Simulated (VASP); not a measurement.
Here is a VASP 6.6.1 calculation.

File INCAR:

```
SYSTEM = Be63C32
PREC = Accurate
ENCUT = 520
EDIFF = 1E-6
ISMEAR = -1
SIGMA = 0.05
LREAL = Auto
LASPH = .True.
NELM = 80
ALGO = Normal
ISIF = 2
LWAVE = .False.
LCHARG = .False.
GGA = PS
NBANDS = 180
NELECT = 256.0
ISYM = 0
```

Contents of KPOINTS:

```
Automatic mesh
0
Gamma
  1 1 1
  0.25 0.25 0.25
```

POSCAR

```
Be63C32
1.0
    8.6212760000      0.0000000000      0.0000000000
    0.0000000000      8.6212760000      0.0000000000
    0.0000000000      0.0000000000      8.6212760000
Be C
63 32
Direct
    0.3753680000      0.1251630000      0.1246870000
    0.3752710000      0.1253330000      0.6248230000
    0.3752640000      0.6253410000      0.1248590000
    0.8751610000      0.1251940000      0.1246660000
    0.8751430000      0.1252300000      0.6249340000
    0.8751430000      0.6254290000      0.1247010000
    0.8752530000      0.6253490000      0.6248220000
    0.1251820000      0.3752210000      0.1259120000
    0.1264290000      0.3765440000      0.6277960000
    0.1251750000      0.8752490000      0.1235960000
    0.1259130000      0.8744300000      0.6221450000
    0.6251750000      0.3752240000      0.1235640000
    0.6244760000      0.3760100000      0.6221450000
    0.6252030000      0.8752150000      0.1259040000
    0.6239430000      0.8739070000      0.6277220000
    0.1251910000      0.1263910000      0.3747010000
    0.1251440000      0.1240650000      0.8746960000
    0.1264100000      0.6282640000      0.3759310000
    0.1259090000      0.6225910000      0.8739090000
    0.6252160000      0.1241080000      0.3746990000
    0.6251560000      0.1264070000      0.8746730000
    0.6244440000      0.6226360000      0.3754300000
    0.6239230000      0.6282440000      0.8733810000
    0.1256660000      0.1256050000      0.1250510000
    0.1259570000      0.1258030000      0.6248820000
    0.1259560000      0.6254330000      0.1252740000
    0.1448570000      0.6258180000      0.6252740000
    0.6250820000      0.1255700000      0.1250350000
    0.6247580000      0.1254010000      0.6248540000
    0.6247740000      0.6254120000      0.1248890000
    0.6066060000      0.6251240000      0.6246060000
    0.3781740000      0.3764660000      0.3758550000
    0.3725310000      0.3760720000      0.8738200000
    0.3725550000      0.8744280000      0.3754810000
    0.3781740000      0.8739950000      0.8734020000
    0.8763310000      0.3751840000      0.3746590000
    0.8740550000      0.3752060000      0.8747290000
    0.8740360000      0.8752380000      0.3746840000
    0.8763640000      0.8751730000      0.8746780000
    0.3752610000      0.3761070000      0.1252450000
    0.3756750000      0.3947960000      0.6251890000
    0.3752290000      0.8749420000      0.1248910000
    0.3749590000      0.8571780000      0.6246770000
    0.8754100000      0.3758730000      0.1250500000
    0.8756340000      0.3761480000      0.6248870000
    0.8754070000      0.8752370000      0.1250320000
    0.8752210000      0.8750070000      0.6248240000
    0.3752670000      0.1257790000      0.3755960000
    0.3751840000      0.1254330000      0.8745190000
    0.3756460000      0.6257660000      0.3946450000
    0.3749840000      0.6252020000      0.8567950000
    0.8754350000      0.1255910000      0.3753310000
    0.8753720000      0.1255370000      0.8747300000
    0.8756170000      0.6254020000      0.3756650000
    0.8752110000      0.6253730000      0.8744260000
    0.1265190000      0.3767110000      0.3762280000
    0.1240060000      0.3741640000      0.8764200000
    0.1240010000      0.8768820000      0.3736900000
    0.1263740000      0.8745510000      0.8740800000
    0.6266660000      0.3742190000      0.3737100000
    0.6243970000      0.3765490000      0.8741020000
    0.6244320000      0.8746320000      0.3760220000
    0.6267760000      0.8769800000      0.8764660000
    0.9999460000      0.0007570000      0.0002440000
    0.9989150000      0.0017770000      0.4993160000
    0.9989090000      0.4998340000      0.0012540000
    0.0006430000      0.5002790000      0.4997600000
    0.5008510000      0.0016060000      0.0010840000
    0.5005700000      0.0002200000      0.4996080000
    0.5005490000      0.5001410000      0.9996870000
    0.5068660000      0.4938180000      0.4933140000
    0.2497210000      0.2490180000      0.0012540000
    0.2501590000      0.2507560000      0.4997530000
    0.2500080000      0.7506700000      0.9996860000
    0.2437730000      0.7569320000      0.4933970000
    0.7506530000      0.2500550000      0.0002410000
    0.7516690000      0.2490130000      0.4993200000
    0.7515010000      0.7509600000      0.0010880000
    0.7500600000      0.7506700000      0.4996000000
    0.2497210000      0.0017630000      0.2485100000
    0.2500090000      0.0001750000      0.7501380000
    0.2501530000      0.5002800000      0.2502530000
    0.2437770000      0.4938740000      0.7564100000
    0.7506610000      0.0007640000      0.2495280000
    0.7515090000      0.0016040000      0.7504460000
    0.7516680000      0.4998310000      0.2485030000
    0.7500600000      0.5001300000      0.7501430000
    0.0000370000      0.2501430000      0.2496120000
    0.9989300000      0.2490420000      0.7504220000
    0.9989290000      0.7509420000      0.2485340000
    0.0006920000      0.7507530000      0.7502530000
    0.5008220000      0.2490390000      0.2485060000
    0.5006550000      0.2508000000      0.7502520000
    0.5006630000      0.7507680000      0.2503000000
    0.5063580000      0.7565000000      0.7559770000
```

Potentials or basis: VASP PAW PBE potentials, release 64 (Be, C).

Launch:

```sh
$ cat potpaw_PBE.64/Be/POTCAR potpaw_PBE.64/C/POTCAR > POTCAR
$ mpirun -np 1 vasp_std > vasp.out
```

(1) What does it give for the largest force?

Answers

(1) 0.069 eV/Å.

Caveat: the cell carries a net charge on a neutralising background, which shifts energy and pressure; the PAW data sets were made with another functional, which shifts forces and pressure a little.

Time and hardware: the PBEsol single point behind this (95 atoms in its input) took 34 min (wall time) on one MPI rank of Intel Xeon 8481C. The host was shared, so the time is rough.
